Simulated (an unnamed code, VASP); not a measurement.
**Two plane-wave programs on Mo**

Contents of INCAR:

```
ALGO = Normal ; EDIFF = 1E-6
ENCUT = 520 ; GGA = CA
ISIF = 2 ; ISMEAR = 0
LASPH = T ; LCHARG = F
LREAL = F ; LWAVE = F
NBANDS = 13 ; NELM = 60
PREC = Accurate ; SIGMA = 0.15
```

KPOINTS

```
k-points
0
Gamma
  20 20 20
```

File POSCAR:

```
Mo
1.0
    0.0000000000      1.9545500000      2.0150000000
    1.9545500000      0.0000000000      2.0150000000
    1.9545500000      1.9545500000      0.0000000000
Mo
1
Direct
    0.0000000000      0.0000000000      0.0000000000
```

Input for the unnamed code:

```yaml
crystal:
  lattice:
    - [0.0, 1.95455, 2.015]
    - [1.95455, 0.0, 2.015]
    - [1.95455, 1.95455, 0.0]
  atoms:
    - { symbol: Mo, position: [0.0, 0.0, 0.0] }
basis:
  ecutwfc: 420
kpoints:
  mp_grid: { grid: [20, 20, 20] }
hamiltonian:
  xc: lda
scf:
  occupations: { method: gaussian, width: 0.15 }
output:
  forces: true
  stress: true
  eigenvalues: true
```

Change from the starting cell: strain -0.030 along x and y, +0.000 along z, atoms carried along.

Alike in both runs: task single point; functional LDA; k mesh 20 × 20 × 20; occupations gaussian, width 0.15 eV; no spin polarisation.

|  | VASP | unnamed code |
| --- | --- | --- |
| version | VASP 6.6.1 | unnamed code |
| potentials or method | VASP PAW LDA potentials, release 64 (Mo_sv) | scalar-relativistic, plane waves, PAW |
| plane-wave cutoff (eV) | 520 | 420 |
| valence electrons in the cell | 14 | 14 |

|  | VASP | unnamed code | unnamed code less VASP |
| --- | --- | --- | --- |
| gap on the k mesh at the Fermi level (eV) | none | none | - |
| pressure (GPa) | -1.4 | -2.5 | -1.06 |
| traceless stress, the component that is largest in VASP (GPa) | 3.48 | 3.51 | +0.033 |

LDA's correlation is that of Perdew and Zunger in VASP and of Perdew and Wang (1992) in the unnamed code. A gap of «none» marks a metal or a gap that the smearing closes.
